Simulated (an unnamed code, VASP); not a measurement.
# Two plane-wave programs on TiO2

```
CELL_PARAMETERS angstrom
4.80346 0.00000 -0.01848
0.00000 4.86658 0.00000
-0.84483 0.00000 4.96898
ATOMIC_POSITIONS crystal
Ti 0.27701 0.44550 0.71455
Ti 0.72299 0.94550 0.78545
Ti 0.72299 0.55450 0.28545
Ti 0.27701 0.05450 0.21455
O 0.44631 0.74200 0.96345
O 0.55369 0.24200 0.53655
O 0.55369 0.25800 0.03655
O 0.44631 0.75800 0.46345
O 0.06358 0.32246 0.35212
O 0.93642 0.82246 0.14788
O 0.93642 0.67754 0.64788
O 0.06358 0.17754 0.85212
```

Alike in both runs: task single point; functional PBE; k mesh 6 × 6 × 6; occupations fermi-dirac, width 0.02 eV; no spin polarisation.

|  | VASP | unnamed code |
| --- | --- | --- |
| version | VASP 6.6.1 | unnamed code |
| potentials or method | VASP PAW PBE potentials, release 64 (Ti_sv, O) | plane waves, PAW |
| plane-wave cutoff (eV) | 520 | 420 |
| valence electrons in the cell | 96 | 96 |

VASP gave:

```
gap on the k mesh at the Fermi level (eV)                     : 2.31
pressure (GPa)                                                : 6.4
traceless stress, the component that is largest in VASP (GPa) : -0.13
rms of the force components (eV/Å)                            : 0.065
```

Which values does the unnamed code return?

gap on the k mesh at the Fermi level (eV): 2.33; pressure (GPa): 5.6; traceless stress, the component that is largest in VASP (GPa): -0.08; rms of the force components (eV/Å): 0.048.

Atom by atom the forces differ by 0.024 eV/Å (rms over components).

Cost of the runs:

- unnamed code: 28 s of wall time on 1 NVIDIA H100 GPU, with 2 threads of an AMD EPYC 7R13 (Zen 3).

Each run was timed once on a shared host, so it is rough. A run may also have computed things that aren't shown. The unnamed code was a development build. These times show the scale of the cost.
